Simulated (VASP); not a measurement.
# CaF2 (Pnma) in VASP: further runs

Aim: see how the results for CaF2 move with the level of theory and the settings. Levels: PBE, r2SCAN. Tasks: electric field gradients.

Program: VASP 6.6.1. These are calculated values, not measurements. Logs are shortened: lines on timing, memory, paths and dates and some standing lists are left out, and cuts for length are marked.

### Step 1. The cell of the first run

Symmetry: Pnma, No. 62, orthorhombic system. Conventional cell: a = 5.929 Å, b = 3.564 Å, c = 6.992 Å, α = 90.00°, β = 90.00°, γ = 90.00°. Within 3.0 Å of Ca (site symmetry m) lie 9 F at 2.29 to 2.72 Å. Within 3.1 Å of F (site symmetry m) lie 5 Ca at 2.37 to 2.72 Å and 8 F at 2.73 to 2.94 Å. Within 3.0 Å of F (site symmetry m) lie 4 Ca at 2.29 to 2.34 Å and 8 F at 2.67 to 2.94 Å.

### Step 2. Electric field gradients, PBE

INCAR

```
SYSTEM = CaF2
ALGO = Normal
EDIFF = 1E-8
ENCUT = 520
GGA = PE
ISIF = 2
ISMEAR = -1
LASPH = .TRUE.
LCHARG = .FALSE.
LEFG = .TRUE.
LREAL = .FALSE.
LWAVE = .FALSE.
NBANDS = 60
NELM = 100
PREC = Accurate
SIGMA = 0.02
```

KPOINTS

```
k-points
0
G
  4 6 3
  0 0 0
```

POSCAR

```
CaF2
1.0
    5.9290983300      0.0000000000      0.0000000000
    0.0000000000      3.5636170700      0.0000000000
    0.0000000000      0.0000000000      6.9917818600
Ca F
4 8
Direct
    0.2490696800      0.2500000000      0.8881407700
    0.7509303200      0.7500000000      0.1118592300
    0.7490696800      0.2500000000      0.6118592300
    0.2509303200      0.7500000000      0.3881407700
    0.4785842300      0.2500000000      0.1657371900
    0.5214157700      0.7500000000      0.8342628100
    0.9785842300      0.2500000000      0.3342628100
    0.0214157700      0.7500000000      0.6657371900
    0.6434892600      0.7500000000      0.4264809500
    0.3565107400      0.2500000000      0.5735190500
    0.1434892600      0.7500000000      0.0735190500
    0.8565107400      0.2500000000      0.9264809500
```

Potentials or basis: VASP PAW PBE potentials, release 64 (Ca_sv, F).

The run is started by

```
$ cat potpaw_PBE.64/Ca_sv/POTCAR potpaw_PBE.64/F/POTCAR > POTCAR
$ mpirun -np 1 vasp_std > vasp.out
```

OUTCAR:

```text
SYSTEM = CaF2
   EDIFF = 1E-8
   ENCUT = 520
   GGA = PE
   ISIF = 2
   ISMEAR = -1
   LASPH = .TRUE.
   LREAL = .FALSE.
   NELM = 100
   PREC = Accurate

 ion  position               nearest neighbor table
   1  0.249  0.250  0.888-  10 2.29  11 2.29  11 2.29  12 2.34   5 2.37   6 2.43   6 2.43
   2  0.751  0.750  0.112-   9 2.29  12 2.29  12 2.29  11 2.34   6 2.37   5 2.43   5 2.43
   3  0.749  0.250  0.612-  12 2.29   9 2.29   9 2.29  10 2.34   7 2.37   8 2.43   8 2.43
   4  0.251  0.750  0.388-  11 2.29  10 2.29  10 2.29   9 2.34   8 2.37   7 2.43   7 2.43
   5  0.479  0.250  0.166-   1 2.37   2 2.43   2 2.43
   6  0.521  0.750  0.834-   2 2.37   1 2.43   1 2.43
   7  0.979  0.250  0.334-   3 2.37   4 2.43   4 2.43
   8  0.021  0.750  0.666-   4 2.37   3 2.43   3 2.43
   9  0.643  0.750  0.426-   2 2.29   3 2.29   3 2.29   4 2.34
  10  0.357  0.250  0.574-   1 2.29   4 2.29   4 2.29   3 2.34
  11  0.143  0.750  0.074-   4 2.29   1 2.29   1 2.29   2 2.34
  12  0.857  0.250  0.926-   3 2.29   2 2.29   2 2.29   1 2.34

  LATTYP: Found a simple orthorhombic cell.
 ALAT       =     3.5636170700
 B/A-ratio  =     1.6637866004
 C/A-ratio  =     1.9619902258

  Lattice vectors:

 A1 = (   0.0000000000,  -3.5636170700,   0.0000000000)
 A2 = (   5.9290983300,   0.0000000000,   0.0000000000)
 A3 = (   0.0000000000,   0.0000000000,   6.9917818600)

Analysis of symmetry for initial positions (statically):
=====================================================================
 Subroutine PRICEL returns:
 Original cell was already a primitive cell.

 Routine SETGRP: Setting up the symmetry group for a
 simple orthorhombic supercell.

 Subroutine GETGRP returns: Found  8 space group operations
 (whereof  2 operations were pure point group operations)
 out of a pool of  8 trial point group operations.

The static configuration has the point symmetry S_2 .
 The point group associated with its full space group is D_2h.

Analysis of symmetry for dynamics (positions and initial velocities):
=====================================================================
 Subroutine PRICEL returns:
 Original cell was already a primitive cell.

 Routine SETGRP: Setting up the symmetry group for a
 simple orthorhombic supercell.

 Subroutine GETGRP returns: Found  8 space group operations
 (whereof  2 operations were pure point group operations)
 out of a pool of  8 trial point group operations.

The dynamic configuration has the point symmetry S_2 .
 The point group associated with its full space group is D_2h.

 Subroutine INISYM returns: Found  8 space group operations
 (whereof  2 operations are pure point group operations),
 and found     1 'primitive' translations

----------------------------------------------------------------------------------------

                                     Primitive cell

  volume of cell :     147.7296

  direct lattice vectors                    reciprocal lattice vectors
     5.929098330  0.000000000  0.000000000     0.168659709  0.000000000  0.000000000
     0.000000000  3.563617070  0.000000000     0.000000000  0.280613764  0.000000000
     0.000000000  0.000000000  6.991781860     0.000000000  0.000000000  0.143025057

  length of vectors
     5.929098330  3.563617070  6.991781860     0.168659709  0.280613764  0.143025057

  position of ions in fractional coordinates (direct lattice)
     0.249069680  0.250000000  0.888140770
     0.750930320  0.750000000  0.111859230
     0.749069680  0.250000000  0.611859230
     0.250930320  0.750000000  0.388140770
     0.478584230  0.250000000  0.165737190
     0.521415770  0.750000000  0.834262810
     0.978584230  0.250000000  0.334262810
     0.021415770  0.750000000  0.665737190
     0.643489260  0.750000000  0.426480950
     0.356510740  0.250000000  0.573519050
     0.143489260  0.750000000  0.073519050
     0.856510740  0.250000000  0.926480950

  ion indices of the primitive-cell ions
   primitive index   ion index
                 1           1
                 2           2
                 3           3
                 4           4
                 5           5
                 6           6
                 7           7
                 8           8
                 9           9
                10          10
                11          11
                12          12

----------------------------------------------------------------------------------------

 KPOINTS: k-points

Automatic generation of k-mesh.
 Grid dimensions read from file:
[... 61 lines left out ...]
   LASPH  =      T    aspherical Exc in radial PAW
   ENCUT  =  520.0 eV  38.22 Ry    6.18 a.u.  11.02  6.63 13.00*2*pi/ulx,y,z
   NELM   =    100;   NELMIN=  2; NELMDL= -5     # of ELM steps
   EDIFF  = 0.1E-07   stopping-criterion for ELM
   LREAL  =      F    real-space projection
   EDIFFG = 0.1E-06   stopping-criterion for IOM
   NSW    =      0    number of steps for IOM
   IBRION =     -1    ionic relax: 0-MD 1-quasi-New 2-CG
   NFREE  =      0    steps in history (QN), initial steepest desc. (CG)
   ISIF   =      2    stress and relaxation
   ISYM   =      2    0-nonsym 1-usesym 2-fastsym
   POTIM  = 0.5000    time-step for ionic-motion
   TEBEG  =    0.0;   TEEND  =   0.0 temperature during run
   PSTRESS=    0.0 pullay stress
   NELECT =      96.0000    total number of electrons
   NUPDOWN=      -1.0000    fix difference up-down
   EMIN   =  10.00;   EMAX   =-10.00  energy-range for DOS
   EFERMI =   0.00;   METHOD = LEGACY
   ISMEAR =    -1;   SIGMA  =   0.02  broadening in eV -4-tet -1-fermi 0-gaus
   EFERMI_NEDOS =   21; number of points for ismear=-14 and -15
   IALGO  =     38    algorithm
   IMIX   =      4    mixing-type and parameters
     AMIX     =   0.40;   BMIX     =  1.00
     AMIX_MAG =   1.60;   BMIX_MAG =  1.00
  volume/ion in A,a.u.               =      12.31        83.08
  Fermi-wavevector in a.u.,A,eV,Ry     =   1.417999  2.679630 27.357539  2.010722
  Thomas-Fermi vector in A             =   2.539171
   LORBIT       =      0    0 simple, 1 ext, 2 COOP (PROOUT), +10 PAW based schemes
   GGA     = PE    functional components
   LHFCALC =     F    Hartree Fock is set to
   AEXX    =    0.0000 exact exchange contribution
   IVDW    =     0    specifies the selected vdW correction
   LEPSILON=     F    determine dielectric tensor
   LRPA    =     F    only Hartree local field effects (RPA)
 non-spin polarized calculation
  energy-cutoff  :      520.00
  volume of cell :      147.73
 maximum number of plane-waves:      3996
 NGX is ok and might be reduce to    48
   NGX = 23   NGY = 13   NGZ = 27

 number of electron      96.0000050 magnetization

 Free energy of the ion-electron system (eV)
  ---------------------------------------------------
  ext. energy  EPLUGINS =         0.00000000
  ---------------------------------------------------
  free energy    TOTEN  =       -68.63429288 eV

  energy without entropy =      -68.63429288  energy(sigma->0) =      -68.63429288

 E-fermi :   0.1330     XC(G=0): -10.3074

 val. band max:       -0.3214164452   @ k =   0.0000   0.0000   0.0000
 cond. band min:       7.4660244712   @ k =   0.0000   0.0000   0.0000
 fundamental gap:      7.7874409164
 Fermi energy:         0.1329503029

 k-point     1 :       0.0000    0.0000    0.0000
  band No.  band energies     occupation
      1     -36.4250      2.00000
      2     -36.3814      2.00000
      3     -36.3791      2.00000
      4     -36.3744      2.00000
      5     -20.8758      2.00000
      6     -20.5377      2.00000
[... 1501 lines left out ...]
     59       9.7095      0.00000
     60       9.7095      0.00000

------------------------ aborting loop because EDIFF is reached ----------------------------------------

  FORCE on cell =-STRESS in cart. coord.  units (eV):
  Direction    XX          YY          ZZ          XY          YZ          ZX
  --------------------------------------------------------------------------------------
  -------------------------------------------------------------------------------------
  Total        3.4810319      3.5012432      3.3450785      0.0000000      0.0000000      0.0000000
  in kB       37.7529617     37.9721609     36.2785016      0.0000000      0.0000000      0.0000000
  external PRESSURE =      37.3345414 kB  Pullay stress =       0.0000000 kB

 VOLUME and BASIS-vectors are now :
 -----------------------------------------------------------------------------
  energy-cutoff  :      520.00
  volume of cell :      147.73
      direct lattice vectors                 reciprocal lattice vectors
     5.929098330  0.000000000  0.000000000     0.168659709  0.000000000  0.000000000
     0.000000000  3.563617070  0.000000000     0.000000000  0.280613764  0.000000000
     0.000000000  0.000000000  6.991781860     0.000000000  0.000000000  0.143025057

 POSITION                                       TOTAL-FORCE (eV/Angst)
 -----------------------------------------------------------------------------------
      1.47676      0.89090      6.20969         0.016994     -0.000000      0.011533
      4.45234      2.67271      0.78210        -0.016994      0.000000     -0.011533
      4.44131      0.89090      4.27799         0.016994     -0.000000     -0.011533
      1.48779      2.67271      2.71380        -0.016994     -0.000000      0.011533
      2.83757      0.89090      1.15880        -0.003368      0.000000     -0.019277
      3.09153      2.67271      5.83298         0.003368      0.000000      0.019277
      5.80212      0.89090      2.33709        -0.003368      0.000000      0.019277
      0.12698      2.67271      4.65469         0.003368      0.000000     -0.019277
      3.81531      2.67271      2.98186        -0.003590      0.000000     -0.010624
      2.11379      0.89090      4.00992         0.003590      0.000000      0.010624
      0.85076      2.67271      0.51403        -0.003590      0.000000      0.010624
      5.07834      0.89090      6.47775         0.003590      0.000000     -0.010624
 -----------------------------------------------------------------------------------
    total drift:                                0.000000     -0.000000      0.000000

  FREE ENERGIE OF THE ION-ELECTRON SYSTEM (eV)
  ---------------------------------------------------
  free  energy   TOTEN  =       -68.6342928776 eV

  energy  without entropy=      -68.6342928776  energy(sigma->0) =      -68.63429288

 Electric field gradients (V/A^2)
---------------------------------------------------------------------
 ion       V_xx      V_yy      V_zz      V_xy      V_xz      V_yz
---------------------------------------------------------------------
   1       6.983     2.394    -9.377     0.000    14.952    -0.000
   2       6.983     2.394    -9.377    -0.000    14.952    -0.000
   3       6.983     2.394    -9.377     0.000   -14.952     0.000
   4       6.983     2.394    -9.377    -0.000   -14.952     0.000
   5       2.438     8.806   -11.244    -0.000    -8.567    -0.000
   6       2.438     8.806   -11.244     0.000    -8.567     0.000
   7       2.438     8.806   -11.244    -0.000     8.567    -0.000
   8       2.438     8.806   -11.244     0.000     8.567    -0.000
   9      -2.914    -9.132    12.046    -0.000     7.936    -0.000
  10      -2.914    -9.132    12.046    -0.000     7.936    -0.000
  11      -2.914    -9.132    12.046     0.000    -7.936    -0.000
  12      -2.914    -9.132    12.046    -0.000    -7.936    -0.000
---------------------------------------------------------------------

 Electric field gradients after diagonalization (V/A^2)
 (convention: |V_zz| > |V_xx| > |V_yy|)
----------------------------------------------------------------------
 ion       V_xx      V_yy      V_zz     asymmetry (V_yy - V_xx)/ V_zz
----------------------------------------------------------------------
   1      15.846     2.394   -18.240       0.738
   2      15.846     2.394   -18.240       0.738
   3      15.846     2.394   -18.240       0.738
   4      15.846     2.394   -18.240       0.738
   5       8.806     6.560   -15.366       0.146
   6       8.806     6.560   -15.366       0.146
   7       8.806     6.560   -15.366       0.146
   8       8.806     6.560   -15.366       0.146
   9      -9.132    -6.339    15.472       0.181
  10      -9.132    -6.339    15.472       0.181
  11      -9.132    -6.339    15.472       0.181
  12      -9.132    -6.339    15.472       0.181
----------------------------------------------------------------------

           NMR quadrupolar parameters

 Cq : quadrupolar parameter    Cq=e*Q*V_zz/h
 eta: asymmetry parameters     (V_yy - V_xx)/ V_zz
 Q  : nuclear electric quadrupole moment in mb (millibarn)
----------------------------------------------------------------------
 ion       Cq(MHz)       eta       Q (mb)
----------------------------------------------------------------------
   1      -0.044       0.738       1.000
   2      -0.044       0.738       1.000
   3      -0.044       0.738       1.000
   4      -0.044       0.738       1.000
   5      -0.037       0.146       1.000
   6      -0.037       0.146       1.000
   7      -0.037       0.146       1.000
   8      -0.037       0.146       1.000
   9       0.037       0.181       1.000
  10       0.037       0.181       1.000
  11       0.037       0.181       1.000
  12       0.037       0.181       1.000
----------------------------------------------------------------------
```

It took 3 min on 1 thread of Intel Xeon 6975P-C (Granite Rapids), shared host; peak memory 0.32 GiB.

What came out:

| Item | Value |
| --- | --- |
| Free energy | -68.6343 eV |
| Pressure | 3.7 GPa |
| Largest force | 0.021 eV/Å |
| Band gap on the k mesh | 7.79 eV, direct |

Forces on the atoms (eV/Å):
```
Ca   0.017  0.000  0.012
Ca  -0.017  0.000 -0.012
Ca   0.017  0.000 -0.012
Ca  -0.017  0.000  0.012
F   -0.003  0.000 -0.019
F    0.003  0.000  0.019
F   -0.003  0.000  0.019
F    0.003  0.000 -0.019
F   -0.004  0.000 -0.011
F    0.004  0.000  0.011
F   -0.004  0.000  0.011
F    0.004  0.000 -0.011
```

Electric field gradients, principal values (V/Å²):
```
atom   least  middle  greatest (by size)
1 Ca   2.394  15.846             -18.240
2 Ca   2.394  15.846             -18.240
3 Ca   2.394  15.846             -18.240
4 Ca   2.394  15.846             -18.240
 5 F   6.560   8.806             -15.366
 6 F   6.560   8.806             -15.366
 7 F   6.560   8.806             -15.366
 8 F   6.560   8.806             -15.366
 9 F  -6.339  -9.132              15.472
10 F  -6.339  -9.132              15.472
11 F  -6.339  -9.132              15.472
12 F  -6.339  -9.132              15.472
```

Caveat: without QUAD_EFG the Cq values of the log hold for a quadrupole moment of 1 mb, not for the nuclei. A hybrid or GW would open this gap; PBE tends to underestimate it.

(Continued in part 2 of 2.)
